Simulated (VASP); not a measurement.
A run of VASP 6.6.1 is set up as follows.

Contents of POSCAR:

```
CaGaH
1.0
    3.4781680000      0.0000000000      0.0000000000
    0.0000000000      3.4781680000      0.0000000000
    0.0000000000      0.0000000000      7.3635840000
Ga Ca H
2 2 2
Direct
    0.0000000000      0.5000000000      0.0839000000
    0.5000000000      0.0000000000      0.9161000000
    0.0000000000      0.5000000000      0.6503000000
    0.5000000000      0.0000000000      0.3497000000
    0.0000000000      0.5000000000      0.3300000000
    0.5000000000      0.0000000000      0.6700000000
```

The input INCAR.step1:

```
SYSTEM = CaGaH
PREC = Accurate ; ENCUT = 520
ISMEAR = -1 ; SIGMA = 0.1
LREAL = .False. ; LASPH = .True.
NELM = 80 ; NBANDS = 33
GGA = PE ; ALGO = Normal
EDIFF = 1E-4 ; LWAVE = .True.
LCHARG = .False.
```

The input INCAR.step2:

```
SYSTEM = CaGaH
PREC = Accurate ; ENCUT = 520
EDIFF = 1E-6 ; ISMEAR = -1
SIGMA = 0.1 ; LREAL = .False.
LASPH = .True. ; NELM = 80
ALGO = Normal ; ISIF = 2
LWAVE = .False. ; LCHARG = .False.
METAGGA = R2SCAN ; LMIXTAU = .True.
NBANDS = 33 ; ISTART = 1
```

Contents of KPOINTS:

```
Automatic mesh
0
Gamma
  5 5 3
  0 0 0
```

Potentials or basis: VASP PAW PBE potentials, release 64 (Ga_d, Ca_sv, H).

Launch:

```sh
$ cat potpaw_PBE.64/Ga_d/POTCAR potpaw_PBE.64/Ca_sv/POTCAR potpaw_PBE.64/H/POTCAR > POTCAR
$ cp INCAR.step1 INCAR
$ mpirun -np 1 vasp_std > vasp.out
$ cp INCAR.step2 INCAR
$ mpirun -np 1 vasp_std > vasp.out
```

**Question.** Predict the pressure.

**Answer.** 9.1 GPa.

**Question.** What does it give for the largest force?

**Answer.** 1.551 eV/Å.

**Question.** Predict the band gap on the k mesh.

**Answer.** Zero (bands 24 and 25 overlap by 1.56 eV).

Stress tensor (GPa, compression positive):
```
 4.49  0.00  0.00
 0.00  4.49  0.00
 0.00  0.00 18.46
```

Caveat: the k points lie up to 0.36 Å⁻¹ apart, too coarse for converged energies and pressures of a metal; the PAW data sets were made with another functional, which shifts forces and pressure a little.

Run time: the r2SCAN single point behind this (6 atoms in its input) took 2.2 min of wall time on one MPI rank of AMD EPYC 7R13 (Zen 3). The host was shared with other jobs, which can slow a run.
